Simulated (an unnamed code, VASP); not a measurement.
**BN in VASP and in the unnamed code**

```xyz
4
Lattice="2.5440 0.0000 0.0000 -1.2720 2.2031 0.0000 0.0000 0.0000 4.2077" Properties=species:S:1:pos:R:3 pbc="T T T"
B     1.2720    0.7344    4.2069
B     0.0000    1.4688    2.1030
N     1.2720    0.5932    2.5800
N     0.0000    1.3276    0.4761
```

Change from the starting cell: all N atoms moved +0.150 Å, as atom 3 towards its neighbour atom 2 (B) at 1.561 Å.

Alike in both runs: task single point; functional r2SCAN; k mesh 12 × 12 × 6; occupations gaussian, width 0.05 eV; no spin polarisation.

|  | VASP | unnamed code |
| --- | --- | --- |
| version | VASP 6.6.1 | unnamed code |
| potentials or method | VASP PAW PBE potentials, release 64 (B, N) | scalar-relativistic, plane waves, PAW |
| plane-wave cutoff (eV) | 520 | 500 |
| valence electrons in the cell | 16 | 16 |

```tsv
	VASP	unnamed code	unnamed code less VASP
gap on the k mesh at the Fermi level (eV)	5.37	5.39	+0.026
least direct gap on the mesh (eV)	7.97	7.98	+0.008
pressure (GPa)	9.0	8.1	-0.97
traceless stress, the component that is largest in VASP (GPa)	5.96	6.00	+0.037
rms of the force components (eV/Å)	2.468	2.470	+0.0022
```

VASP's potentials were made for PBE, not for r2SCAN. Atom by atom the forces differ by 0.004 eV/Å (rms over components).

Run times:

|  | VASP | unnamed code |
| --- | --- | --- |
| wall time | not given | 15 s |
| run on | 1 core | 1 thread |
| processor | Intel Xeon 8259CL | Arm Neoverse V2 |
| launch command | `mpirun -np 1 vasp_std > vasp.out` | `dft run input.yaml --threads 1 --pin off --max-ram 2560MiB --backend cpu --events-out ev --progress --plain --runs-dir out` |

Each time is that of a single run on a host shared with other jobs, which can slow it. A time includes anything else that the run computed. The unnamed code was a development build.
